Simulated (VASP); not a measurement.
Input of a VASP 6.6.1 run:

Contents of INCAR:

```
SYSTEM = Zr
PREC     = Accurate       ! precision mode
ENCUT    = 500            ! plane-wave cutoff, eV
EDIFF    = 1E-6           ! SCF threshold, eV
ISMEAR   = 0              ! smearing method
SIGMA    = 0.1            ! smearing width, eV
LREAL    = .FALSE.        ! projectors in reciprocal space
LASPH    = .TRUE.         ! aspherical terms in the spheres
NELM     = 120            ! most SCF steps
ALGO     = Normal         ! electronic algorithm
ISIF     = 2              ! what is computed and relaxed
LWAVE    = .FALSE.        ! write WAVECAR
LCHARG   = .FALSE.        ! write CHGCAR
GGA      = PS             ! functional
IVDW     = 12             ! dispersion correction
NBANDS   = 19             ! bands
GGA_COMPAT= .FALSE.
```

File KPOINTS:

```
regular mesh
0
G
  15 15 8
  0 0 0
```

The input POSCAR:

```
Zr
1.0
    3.1287935832      0.0000000000      0.0000000000
   -1.5643967916      2.7096147262      0.0000000000
    0.0000000000      0.0000000000      5.0657287569
Zr
2
Direct
    0.3333333333      0.6666666667      0.2500000000
    0.6666666667      0.3333333333      0.7500000000
```

Potentials or basis: VASP PAW PBE potentials, release 64 (Zr_sv).

The run is started by

```sh
$ cat potpaw_PBE.64/Zr_sv/POTCAR > POTCAR
$ mpirun -np 1 vasp_std > vasp.out
```

Problem. Predict the dispersion energy per atom.

Solution. -0.625 eV.

Problem. Estimate the band gap on the k mesh.

Solution. Zero (bands 12 and 13 overlap by 1.38 eV).

Problem. Estimate the pressure.

Solution. 0.1 GPa.

Caveat: the PAW data sets were made with another functional, which shifts forces and pressure a little.

Cost: the PBEsol+D3(BJ) single point behind this (2 atoms in its input) took 61 s on one MPI rank of Intel Xeon (Emerald Rapids). The host was shared, so the time is rough.
